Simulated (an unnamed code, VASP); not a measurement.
Sr2FeCl in VASP and in the unnamed code

```xyz
4
Lattice="1.9568 3.3892 0.0000 -1.9568 3.3892 0.0000 0.0000 -2.2595 7.0106" Properties=species:S:1:pos:R:3 pbc="T T T"
Fe    0.0000    2.2595    3.5053
Cl    0.0000    0.0000    0.0000
Sr    0.0000    0.0000    4.8541
Sr    0.0000    4.5190    2.1565
```

Alike in both runs: task relaxation of cell and atoms; functional PBE; k mesh 5 × 5 × 5; no spin polarisation.

```csv
,VASP,unnamed code
version,VASP 6.6.1,unnamed code
potentials or method,"VASP PAW PBE potentials, release 64 (Fe, Cl, Sr_sv), cutoff 600 eV",PAW plane waves
occupations,"fermi-dirac, width 0.1 eV",fermi-dirac
valence electrons in the cell,35,43
```

The unnamed code gave:

- gap on the k mesh at the Fermi level, each at its own relaxed structure (eV): none
- relaxed volume (Å³/atom): 28.56
- relaxed cell length with the largest relative difference (Å): 4.004

Task: What did VASP give for the same quantities?

Result: gap on the k mesh at the Fermi level, each at its own relaxed structure (eV): none; relaxed volume (Å³/atom): 28.66; relaxed cell length with the largest relative difference (Å): 4.011.

A gap of «none» marks a metal or a gap that the smearing closes. VASP's potentials hold 35 valence electrons a cell and the unnamed code's 43, so a difference there can come from the potentials and not from the codes. The unnamed code's warnings: structure snapped to symmetry.

The k mesh is coarse, so the values compare programs but aren't converged. Noted on VASP's run: the volume moved by over 15 %.

Time and hardware:

- unnamed code: 21 s of wall time on 1 thread of an Intel Xeon 6975P-C (Granite Rapids), started by `dft run input.yaml --threads 1 --pin off --max-ram 2560MiB --backend cpu --events-out ev --progress --plain --runs-dir out`.

Each run was timed once on a host shared with other jobs, which can slow it. The unnamed code's time covers its whole relaxation, of 11 steps. The unnamed code was a development build.
